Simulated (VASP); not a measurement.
The system is Mg3Zn5S8.

```
Zn Mg S
1.0
    10.93694    0.00000    0.00000
     0.00000   10.93694    0.00000
     0.00000    0.00000   10.93694
Zn Mg S
20 12 32
Direct
  0.00069 0.00306 0.00104
  0.99902 0.50051 0.00162
  0.99943 0.49775 0.50252
  0.50302 0.50152 0.00002
  0.50173 0.49985 0.49755
  0.25007 0.24718 0.00096
  0.24679 0.25118 0.50001
  0.75019 0.24819 0.99575
  0.74925 0.24971 0.49941
  0.74999 0.74841 0.99937
  0.25042 0.50215 0.25162
  0.24910 0.50065 0.74703
  0.74827 0.99968 0.25063
  0.74859 0.99821 0.74740
  0.75270 0.50218 0.24992
  0.74981 0.50145 0.74989
  0.99882 0.24944 0.24963
  0.99894 0.24829 0.74604
  0.50308 0.25101 0.24842
  0.49964 0.25138 0.75070
  0.99967 0.99850 0.49823
  0.50336 0.00219 0.00316
  0.49913 0.00174 0.49824
  0.24944 0.74922 0.00018
  0.24919 0.75058 0.49943
  0.74850 0.75067 0.49954
  0.24638 0.00230 0.24954
  0.25193 0.99799 0.74996
  0.00210 0.74971 0.25126
  0.00153 0.75007 0.74890
  0.50169 0.74943 0.25069
  0.49977 0.75115 0.75153
  0.12510 0.12232 0.12238
  0.12435 0.12476 0.62889
  0.12345 0.62129 0.12488
  0.12619 0.62698 0.62597
  0.62461 0.12680 0.12358
  0.62592 0.12205 0.62297
  0.62461 0.62536 0.12372
  0.62361 0.62272 0.62305
  0.37282 0.37439 0.12577
  0.37425 0.37685 0.62450
  0.37711 0.87760 0.12517
  0.37536 0.87678 0.62694
  0.87367 0.37150 0.12313
  0.87538 0.37701 0.62313
  0.87252 0.87283 0.12723
  0.87364 0.88006 0.62732
  0.37936 0.12687 0.37364
  0.37389 0.12251 0.87336
  0.37506 0.62140 0.37693
  0.37598 0.62560 0.87147
  0.87417 0.12498 0.37422
  0.87623 0.12464 0.87446
  0.87382 0.62172 0.37343
  0.87013 0.62629 0.87318
  0.12290 0.37415 0.37647
  0.12755 0.37541 0.87387
  0.11970 0.87350 0.37559
  0.12279 0.87745 0.87447
  0.62595 0.37319 0.37635
  0.62393 0.37710 0.87140
  0.62784 0.87606 0.37631
  0.62733 0.87654 0.87540
```

* Program: VASP 6.6.1
* Task: relaxation of volume and atoms at fixed shape
* Functional: PBEsol
* Potentials or basis: VASP PAW PBE potentials, release 64 (Zn, Mg, S)
* Cutoff: 600 eV
* k mesh: 1 × 1 × 1, shifted
* Occupations: fermi-dirac, width 0.05 eV
* Spin: no spin polarisation

At the start: pressure 0.2 GPa; volume 20.44 Å³/atom.

Task: Where does the relaxation end?

Result: Over 12 steps the energy falls by 20.4 meV/atom and the volume is 20.43 Å³/atom (-0.1 %); space group P1 (No. 1, to 0.1 Å) before and after.

The path:
```tsv
step	energy change (eV)	largest force (eV/Å)	pressure (GPa)	volume (Å³)
1	0.0000	1.1538	0.16	1308.24
2	-0.6732	0.5720	-0.19	1312.13
3	-0.8755	0.6345	-0.40	1315.84
4	-1.1004	0.3824	0.12	1305.58
5	-1.1838	0.3618	0.76	1294.21
6	-1.2742	0.2170	-0.30	1313.34
7	-1.2751	0.2293	-0.20	1311.54
8	-1.2991	0.0692	-0.02	1308.01
9	-1.3001	0.0760	0.04	1307.08
10	-1.3034	0.0339	-0.01	1307.95
11	-1.3040	0.0320	-0.03	1308.42
12	-1.3050	0.0270	0.03	1307.29
```

Final structure:
```
CELL_PARAMETERS angstrom
10.93428 0.00000 0.00000
0.00000 10.93428 0.00000
0.00000 0.00000 10.93428
ATOMIC_POSITIONS crystal
Zn 0.99437 0.00588 0.99993
Zn 0.99809 0.49413 0.99920
Zn 0.99953 0.49261 0.50023
Zn 0.50170 0.49466 0.99943
Zn 0.50050 0.49246 0.49928
Zn 0.24818 0.25509 0.99949
Zn 0.24951 0.25662 0.49952
Zn 0.75133 0.25244 0.99852
Zn 0.75016 0.25369 0.49980
Zn 0.75166 0.74764 0.99984
Zn 0.24957 0.49235 0.24959
Zn 0.24979 0.49307 0.74982
Zn 0.75123 0.00611 0.24638
Zn 0.75120 0.00574 0.75297
Zn 0.75063 0.49426 0.24745
Zn 0.74971 0.49468 0.75120
Zn 0.99758 0.25377 0.24740
Zn 0.99832 0.25370 0.75104
Zn 0.50209 0.25603 0.24892
Zn 0.50122 0.25525 0.74999
Mg 0.99629 0.00734 0.49965
Mg 0.50501 0.00587 0.00062
Mg 0.50317 0.00777 0.49930
Mg 0.24844 0.74447 0.00044
Mg 0.24998 0.74319 0.49980
Mg 0.75037 0.74617 0.49958
Mg 0.24756 0.00736 0.24812
Mg 0.24831 0.00681 0.75223
Mg 0.99649 0.74554 0.24637
Mg 0.99637 0.74668 0.75349
Mg 0.50360 0.74465 0.24822
Mg 0.50366 0.74495 0.75166
S 0.11803 0.13360 0.11869
S 0.12420 0.13819 0.62424
S 0.12379 0.61103 0.12492
S 0.12269 0.61284 0.62691
S 0.63033 0.13516 0.12880
S 0.63073 0.13363 0.63105
S 0.63087 0.61694 0.11900
S 0.62533 0.61174 0.62385
S 0.37563 0.37426 0.12394
S 0.37553 0.37410 0.62485
S 0.37585 0.87570 0.12440
S 0.37620 0.87586 0.62564
S 0.87426 0.37386 0.12289
S 0.87423 0.37396 0.62589
S 0.86999 0.88020 0.12028
S 0.87015 0.88008 0.62956
S 0.37502 0.13890 0.37398
S 0.37668 0.13770 0.87638
S 0.37644 0.61154 0.37335
S 0.37499 0.61248 0.87467
S 0.86991 0.13386 0.36908
S 0.87464 0.12976 0.87448
S 0.87489 0.61195 0.37463
S 0.86980 0.61633 0.88005
S 0.12315 0.37305 0.37348
S 0.12331 0.37468 0.87445
S 0.12264 0.87495 0.37463
S 0.11906 0.88017 0.88117
S 0.62634 0.37487 0.37437
S 0.62599 0.37360 0.87545
S 0.63073 0.88049 0.36930
S 0.63443 0.87557 0.87550
```

Caveat: the PAW data sets were made with another functional, which shifts forces and pressure a little.

The PBEsol cell relaxation behind this (64 atoms in its input) took 27 min (wall time) on one NVIDIA H100 GPU, with one MPI rank of AMD EPYC 7R13 (Zen 3). Launch command: `mpirun -np 1 vasp_std > vasp.out`. The host and GPU were shared, so the time is rough.
